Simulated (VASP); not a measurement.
# ScGa2AsP2 (P6/mmm) in VASP: a series of runs

Runs on ScGa2AsP2. Level: PBE. Tasks: single point, relaxation of cell and atoms.

All numbers are computed with VASP 6.6.1; they aren't measurements. Logs are shortened: lines on timing, memory, paths and dates and some standing lists are left out, and cuts for length are marked.

### Step 1. The cell of the first run

It takes space group P6/mmm (No. 191, hexagonal). The conventional cell has a = 4.105 Å, b = 4.105 Å, c = 7.809 Å, α = 90.00°, β = 90.00°, γ = 120.00°. Sc (site symmetry 6/mmm) has 2 P at 1.65 Å within 2.2 Å. Within 3.1 Å of Ga (site symmetry -6m2) lie 3 Ga at 2.37 Å and 3 As at 2.37 Å. Within 2.3 Å of P (site symmetry 6mm) lie 1 Sc at 1.65 Å and 1 As at 2.25 Å. As (site symmetry 6/mmm) has 2 P at 2.25 Å and 6 Ga at 2.37 Å within 3.0 Å.

The cell was generated, and may not be a known phase.

### Step 2. Single point, PBE

INCAR

```
SYSTEM = ScGa2AsP2
ALGO     = Normal         ! electronic algorithm
EDIFF    = 1E-7           ! SCF threshold, eV
ENCUT    = 520            ! plane-wave cutoff, eV
GGA      = PE             ! functional
ISIF     = 2              ! what is computed and relaxed
ISMEAR   = 0              ! smearing method
LASPH    = .True.         ! aspherical terms in the spheres
LCHARG   = .False.        ! write CHGCAR
LREAL    = .False.        ! projectors in reciprocal space
LWAVE    = .False.        ! write WAVECAR
NBANDS   = 35             ! bands
NELM     = 80             ! most SCF steps
PREC     = Accurate       ! precision mode
SIGMA    = 0.1            ! smearing width, eV
```

KPOINTS

```
k-points
0
Gamma
  6 6 2
  0 0 0
```

POSCAR

```
ScGa2AsP2
1.0
    4.1053517700      0.0000000000      0.0000000000
   -2.0526758900      3.5553389300      0.0000000000
    0.0000000000      0.0000000000      7.8085305700
Sc Ga P As
1 2 2 1
Direct
    0.0000000000      0.0000000000      0.0000000000
    0.6666666700      0.3333333300      0.5000000000
    0.3333333300      0.6666666700      0.5000000000
    0.0000000000      0.0000000000      0.7886605200
    0.0000000000      0.0000000000      0.2113394800
    0.0000000000      0.0000000000      0.5000000000
```

Potentials or basis: VASP PAW PBE potentials, release 64 (Sc_sv, Ga_d, P, As).

On the command line:

```
$ cat potpaw_PBE.64/Sc_sv/POTCAR potpaw_PBE.64/Ga_d/POTCAR potpaw_PBE.64/P/POTCAR potpaw_PBE.64/As/POTCAR > POTCAR
$ mpirun -np 1 vasp_std > vasp.out
```

OUTCAR:

```text
SYSTEM = ScGa2AsP2
   EDIFF = 1E-7
   ENCUT = 520
   GGA = PE
   ISIF = 2
   ISMEAR = 0
   LASPH = .True.
   LREAL = .False.
   NELM = 80
   PREC = Accurate

 ion  position               nearest neighbor table
   1  0.000  0.000  0.000-   4 1.65   5 1.65
   2  0.667  0.333  0.500-   3 2.37   6 2.37   3 2.37   6 2.37   6 2.37   3 2.37
   3  0.333  0.667  0.500-   2 2.37   6 2.37   2 2.37   6 2.37   6 2.37   2 2.37
   4  0.000  0.000  0.789-   1 1.65   6 2.25
   5  0.000  0.000  0.211-   1 1.65   6 2.25
   6  0.000  0.000  0.500-   4 2.25   5 2.25   2 2.37   3 2.37   2 2.37   3 2.37   2 2.37   3 2.37

  LATTYP: Found a hexagonal cell.
 ALAT       =     4.1053517700
 C/A-ratio  =     1.9020369039

  Lattice vectors:

 A1 = (   4.1053517700,   0.0000000000,   0.0000000000)
 A2 = (  -2.0526758900,   3.5553389300,   0.0000000000)
 A3 = (   0.0000000000,   0.0000000000,   7.8085305700)

Analysis of symmetry for initial positions (statically):
=====================================================================
 Subroutine PRICEL returns:
 Original cell was already a primitive cell.

 Routine SETGRP: Setting up the symmetry group for a
 hexagonal supercell.

 Subroutine GETGRP returns: Found 24 space group operations
 (whereof 24 operations were pure point group operations)
 out of a pool of 24 trial point group operations.

The static configuration has the point symmetry D_6h.

Analysis of symmetry for dynamics (positions and initial velocities):
=====================================================================
 Subroutine PRICEL returns:
 Original cell was already a primitive cell.

 Routine SETGRP: Setting up the symmetry group for a
 hexagonal supercell.

 Subroutine GETGRP returns: Found 24 space group operations
 (whereof 24 operations were pure point group operations)
 out of a pool of 24 trial point group operations.

The dynamic configuration has the point symmetry D_6h.

 Subroutine INISYM returns: Found 24 space group operations
 (whereof 24 operations are pure point group operations),
 and found     1 'primitive' translations

----------------------------------------------------------------------------------------

                                     Primitive cell

  volume of cell :     113.9727

  direct lattice vectors                    reciprocal lattice vectors
     4.105351770  0.000000000  0.000000000     0.243584486  0.140633569  0.000000000
    -2.052675890  3.555338930  0.000000000     0.000000000  0.281267136  0.000000000
     0.000000000  0.000000000  7.808530570     0.000000000  0.000000000  0.128065068

  length of vectors
     4.105351770  4.105351777  7.808530570     0.281267137  0.281267136  0.128065068

  position of ions in fractional coordinates (direct lattice)
     0.000000000  0.000000000  0.000000000
     0.666666670  0.333333330  0.500000000
     0.333333330  0.666666670  0.500000000
     0.000000000  0.000000000  0.788660520
     0.000000000  0.000000000  0.211339480
     0.000000000  0.000000000  0.500000000

  ion indices of the primitive-cell ions
   primitive index   ion index
                 1           1
                 2           2
                 3           3
                 4           4
                 5           5
                 6           6

----------------------------------------------------------------------------------------

 KPOINTS: k-points

Automatic generation of k-mesh.
 Grid dimensions read from file:
 generate k-points for:    6    6    2

 Generating k-lattice:

  Cartesian coordinates                     Fractional coordinates (reciprocal lattice)
     0.040597414  0.023438928  0.000000000     0.166666667  0.000000000  0.000000000
     0.000000000  0.046877856  0.000000000     0.000000000  0.166666667  0.000000000
     0.000000000  0.000000000  0.064032534     0.000000000  0.000000000  0.500000000

  Length of vectors
     0.046877856  0.046877856  0.064032534

  Shift w.r.t. Gamma in fractional coordinates (k-lattice)
     0.000000000  0.000000000  0.000000000

 Subroutine IBZKPT returns following result:
 ===========================================

 Found     14 irreducible k-points:

 Following reciprocal coordinates:
            Coordinates               Weight
  0.000000  0.000000  0.000000      1.000000
  0.166667 -0.000000  0.000000      6.000000
  0.333333 -0.000000  0.000000      6.000000
  0.500000 -0.000000  0.000000      3.000000
  0.166667  0.166667  0.000000      6.000000
  0.333333  0.166667  0.000000     12.000000
  0.333333  0.333333  0.000000      2.000000
  0.000000  0.000000  0.500000      1.000000
  0.166667 -0.000000  0.500000      6.000000
  0.333333 -0.000000  0.500000      6.000000
  0.500000 -0.000000  0.500000      3.000000
  0.166667  0.166667  0.500000      6.000000
  0.333333  0.166667  0.500000     12.000000
  0.333333  0.333333  0.500000      2.000000
   k-points           NKPTS =     14   k-points in BZ     NKDIM =     14   number of bands    NBANDS=     35
   number of dos      NEDOS =    301   number of ions     NIONS =      6
   total plane-waves  NPLWV =  61440
   dimension x,y,z NGX =    32 NGY =   32 NGZ =   60
   dimension x,y,z NGXF=    64 NGYF=   64 NGZF=  120
   ions per type =               1   2   2   1
   NGX,Y,Z   is equivalent  to a cutoff of  12.96, 12.96, 12.77 a.u.
   NGXF,Y,Z  is equivalent  to a cutoff of  25.92, 25.92, 25.55 a.u.
 SYSTEM =  ScGa2AsP2
   PREC   = accura    normal or accurate (medium, high low for compatibility)
   ISTART =      0    job   : 0-new  1-cont  2-samecut
   ICHARG =      2    charge: 1-file 2-atom 10-const
   ISPIN  =      1    spin polarized calculation?
   LNONCOLLINEAR =      F non collinear calculations
   LSORBIT =      F    spin-orbit coupling
   LASPH  =      T    aspherical Exc in radial PAW
   ENCUT  =  520.0 eV  38.22 Ry    6.18 a.u.   7.63  7.63 14.52*2*pi/ulx,y,z
   NELM   =     80;   NELMIN=  2; NELMDL= -5     # of ELM steps
   EDIFF  = 0.1E-06   stopping-criterion for ELM
   LREAL  =      F    real-space projection
   EDIFFG = 0.1E-05   stopping-criterion for IOM
   NSW    =      0    number of steps for IOM
   IBRION =     -1    ionic relax: 0-MD 1-quasi-New 2-CG
   NFREE  =      0    steps in history (QN), initial steepest desc. (CG)
   ISIF   =      2    stress and relaxation
   ISYM   =      2    0-nonsym 1-usesym 2-fastsym
   POTIM  = 0.5000    time-step for ionic-motion
   TEBEG  =    0.0;   TEEND  =   0.0 temperature during run
   PSTRESS=    0.0 pullay stress
   NELECT =      52.0000    total number of electrons
   NUPDOWN=      -1.0000    fix difference up-down
   EMIN   =  10.00;   EMAX   =-10.00  energy-range for DOS
   EFERMI =   0.00;   METHOD = LEGACY
   ISMEAR =     0;   SIGMA  =   0.10  broadening in eV -4-tet -1-fermi 0-gaus
   EFERMI_NEDOS =   21; number of points for ismear=-14 and -15
   IALGO  =     38    algorithm
   IMIX   =      4    mixing-type and parameters
     AMIX     =   0.40;   BMIX     =  1.00
     AMIX_MAG =   1.60;   BMIX_MAG =  1.00
  volume/ion in A,a.u.               =      19.00       128.19
  Fermi-wavevector in a.u.,A,eV,Ry     =   1.260305  2.381631 21.611073  1.588369
  Thomas-Fermi vector in A             =   2.393821
   LORBIT       =      0    0 simple, 1 ext, 2 COOP (PROOUT), +10 PAW based schemes
   GGA     = PE    functional components
   LHFCALC =     F    Hartree Fock is set to
   AEXX    =    0.0000 exact exchange contribution
   IVDW    =     0    specifies the selected vdW correction
   LEPSILON=     F    determine dielectric tensor
   LRPA    =     F    only Hartree local field effects (RPA)
 non-spin polarized calculation
 Gauss-broadening in eV      SIGMA  =   0.10
  energy-cutoff  :      520.00
  volume of cell :      113.97
 maximum number of plane-waves:      3090
 NGX is ok and might be reduce to    32

 number of electron      51.9999982 magnetization

 Free energy of the ion-electron system (eV)
  ---------------------------------------------------
  ext. energy  EPLUGINS =         0.00000000
  ---------------------------------------------------
  free energy    TOTEN  =        -8.42354607 eV

  energy without entropy =       -8.40252766  energy(sigma->0) =       -8.41303687

 E-fermi :   5.4683     XC(G=0): -10.0090

 val. band max:        5.4630846060   @ k =   0.3333  -0.0000   0.5000
 cond. band min:       5.5639672606   @ k =   0.5000  -0.0000   0.0000
 fundamental gap:      0.1008826546
 Fermi energy:         5.4682759814

 k-point     1 :       0.0000    0.0000    0.0000
  band No.  band energies     occupation
      1     -42.6186      2.00000
      2     -23.8314      2.00000
      3     -20.9204      2.00000
      4     -20.9204      2.00000
      5     -11.5868      2.00000
      6     -10.4468      2.00000
[... 27 lines left out ...]
     34       9.1224      0.00000
     35       9.1224      0.00000

 k-point     2 :       0.1667   -0.0000    0.0000
  band No.  band energies     occupation
      1     -42.6182      2.00000
      2     -23.8303      2.00000
      3     -20.9283      2.00000
      4     -20.9224      2.00000
      5     -11.3853      2.00000
      6     -10.6692      2.00000
[... 27 lines left out ...]
     34       8.9108      0.00000
     35       9.2424      0.00000

 k-point     3 :       0.3333   -0.0000    0.0000
  band No.  band energies     occupation
      1     -42.6173      2.00000
      2     -23.8281      2.00000
      3     -20.9439      2.00000
      4     -20.9264      2.00000
      5     -11.0682      2.00000
      6     -10.7533      2.00000
[... 27 lines left out ...]
     34       9.0686      0.00000
     35      11.9501      0.00000
[... 343 lines left out ...]
 k-point    13 :       0.3333    0.1667    0.5000
  band No.  band energies     occupation
      1     -42.6168      2.00000
      2     -23.8271      2.00000
      3     -20.9477      2.00000
      4     -20.9323      2.00000
      5     -11.1577      2.00000
      6     -10.6412      2.00000
[... 27 lines left out ...]
     34      10.0698      0.00000
     35      11.3060      0.00000

 k-point    14 :       0.3333    0.3333    0.5000
  band No.  band energies     occupation
      1     -42.6166      2.00000
      2     -23.8265      2.00000
      3     -20.9424      2.00000
      4     -20.9424      2.00000
      5     -11.2404      2.00000
      6     -10.5804      2.00000
[... 27 lines left out ...]
     34       9.5365      0.00000
     35      10.6551      0.00000

------------------------ aborting loop because EDIFF is reached ----------------------------------------

  FORCE on cell =-STRESS in cart. coord.  units (eV):
  Direction    XX          YY          ZZ          XY          YZ          ZX
  --------------------------------------------------------------------------------------
  -------------------------------------------------------------------------------------
  Total       22.1661382     22.1661383     89.7312112     -0.0000000      0.0000000      0.0000000
  in kB      311.6017732    311.6017742   1261.4017039     -0.0000004      0.0000000      0.0000000
  external PRESSURE =     628.2017504 kB  Pullay stress =       0.0000000 kB

 VOLUME and BASIS-vectors are now :
 -----------------------------------------------------------------------------
  energy-cutoff  :      520.00
  volume of cell :      113.97
      direct lattice vectors                 reciprocal lattice vectors
     4.105351770  0.000000000  0.000000000     0.243584486  0.140633569  0.000000000
    -2.052675890  3.555338930  0.000000000     0.000000000  0.281267136  0.000000000
     0.000000000  0.000000000  7.808530570     0.000000000  0.000000000  0.128065068

 POSITION                                       TOTAL-FORCE (eV/Angst)
 -----------------------------------------------------------------------------------
      0.00000      0.00000      0.00000         0.000000      0.000000      0.000000
      2.05268      1.18511      3.90427        -0.000000      0.000000      0.000000
     -0.00000      2.37023      3.90427         0.000000     -0.000000      0.000000
      0.00000      0.00000      6.15828         0.000000      0.000000    -20.492477
      0.00000      0.00000      1.65025         0.000000     -0.000000     20.492477
      0.00000      0.00000      3.90427         0.000000      0.000000      0.000000
 -----------------------------------------------------------------------------------
    total drift:                               -0.000000      0.000000     -0.000000

  FREE ENERGIE OF THE ION-ELECTRON SYSTEM (eV)
  ---------------------------------------------------
  free  energy   TOTEN  =        -8.4235460729 eV

  energy  without entropy=       -8.4025276649  energy(sigma->0) =       -8.41303687
```

Wall time 70 s (1 thread of Intel Xeon Platinum 8488C (Sapphire Rapids), shared host); peak memory 0.27 GiB.

What came out:

- Free energy: -8.4235 eV
- Pressure: 62.8 GPa
- Largest force: 20.492 eV/Å
- Band gap on the k mesh: zero (bands 26 and 27 overlap by 2.00 eV)

Forces in eV/Å, atoms in the order of the input:
```
Sc    0.000   0.000   0.000
Ga    0.000   0.000   0.000
Ga    0.000   0.000   0.000
P     0.000   0.000 -20.492
P     0.000   0.000  20.492
As    0.000   0.000   0.000
```

Stress tensor (GPa, compression positive):
```
 31.16   0.00   0.00
  0.00  31.16   0.00
  0.00   0.00 126.14
```

Levels at points of the mesh, in eV from the Fermi level:
| k point | band 24 | band 25 | band 26 | band 27 | band 28 | band 29 |
| --- | --- | --- | --- | --- | --- | --- |
| (0.00, 0.00, 0.00) | -1.54 | -1.54 | -1.54 | 0.43 | 0.78 | 0.90 |
| (0.50, 0.00, 0.00) | -1.24 | -0.76 | -0.44 | 0.10 | 1.11 | 1.99 |
| (0.00, 0.00, 0.50) | -1.54 | -1.54 | -1.41 | -0.26 | -0.26 | 1.08 |
| (0.50, 0.00, 0.50) | -2.59 | -0.90 | 0.25 | 1.18 | 2.29 | 3.22 |

Caveat: the k points lie up to 0.40 Å⁻¹ apart, too coarse for converged energies and pressures of a metal; atoms lie so close that the PAW spheres overlap strongly, which falsifies energies and pressures; forces of over 1 eV/Å act on the atoms, so gaps and moduli don't describe the material at rest.

### Step 3. Single point, PBE

This run uses another cell than the first one, of 32.96 Å³/atom.

INCAR

```
ALGO = Normal
EDIFF = 1E-6
ENCUT = 520
GGA = PE
ISIF = 2
ISMEAR = 0
LASPH = T
LCHARG = F
LREAL = F
LWAVE = F
NBANDS = 35
NELM = 100
PREC = Accurate
SIGMA = 0.1
```

KPOINTS

```
k-points
0
Gamma
  6 6 2
```

POSCAR

```
ScGa2AsP2
1.0
    4.9369518247      0.0000000035      0.0000000000
   -2.4684759154      4.2755256957      0.0000000000
    0.0000000000      0.0000000000      9.3677439758
Sc Ga P As
1 2 2 1
Direct
    0.0000000000      0.0000000000      0.0000000000
    0.6666666667      0.3333333333      0.5000000000
    0.3333333333      0.6666666667      0.5000000000
    0.0000000000      0.0000000000      0.7511071289
    0.0000000000      0.0000000000      0.2488928711
    0.0000000000      0.0000000000      0.5000000000
```

Potentials or basis: VASP PAW PBE potentials, release 64 (Sc_sv, Ga_d, P, As).

On the command line:

```
$ cat potpaw_PBE.64/Sc_sv/POTCAR potpaw_PBE.64/Ga_d/POTCAR potpaw_PBE.64/P/POTCAR potpaw_PBE.64/As/POTCAR > POTCAR
$ mpirun -np 1 vasp_std > vasp.out
```

It took 2.8 min on 1 thread of Intel Xeon Platinum 8488C (Sapphire Rapids), shared host; peak memory 0.39 GiB.

It converged, with:

- Free energy: -23.4975 eV
- Pressure: 0.2 GPa
- Largest force: 0.003 eV/Å
- Band gap on the k mesh: zero (bands 26 and 27 overlap by 1.09 eV)

Forces on the atoms (eV/Å):
```
Sc   0.000  0.000  0.000
Ga   0.000  0.000  0.000
Ga   0.000  0.000  0.000
P    0.000  0.000  0.003
P    0.000  0.000 -0.003
As   0.000  0.000  0.000
```

Stress tensor (GPa, compression positive):
```
0.22 0.00 0.00
0.00 0.22 0.00
0.00 0.00 0.12
```

Levels at points of the mesh, in eV from the Fermi level:
| k point | band 24 | band 25 | band 26 | band 27 | band 28 | band 29 |
| --- | --- | --- | --- | --- | --- | --- |
| (0.00, 0.00, 0.00) | -1.15 | -1.15 | -0.63 | -0.63 | -0.41 | 0.45 |
| (0.50, 0.00, 0.00) | -1.18 | -1.15 | 0.01 | 0.54 | 0.77 | 1.47 |
| (0.00, 0.00, 0.50) | -0.62 | -0.57 | -0.57 | -0.57 | -0.50 | -0.50 |
| (0.50, 0.00, 0.50) | -0.84 | -0.78 | 0.46 | 0.48 | 1.35 | 1.46 |

[end of part 1 of 2]

The gap in the log of VASP goes by the Fermi energy; the results here count the filled bands.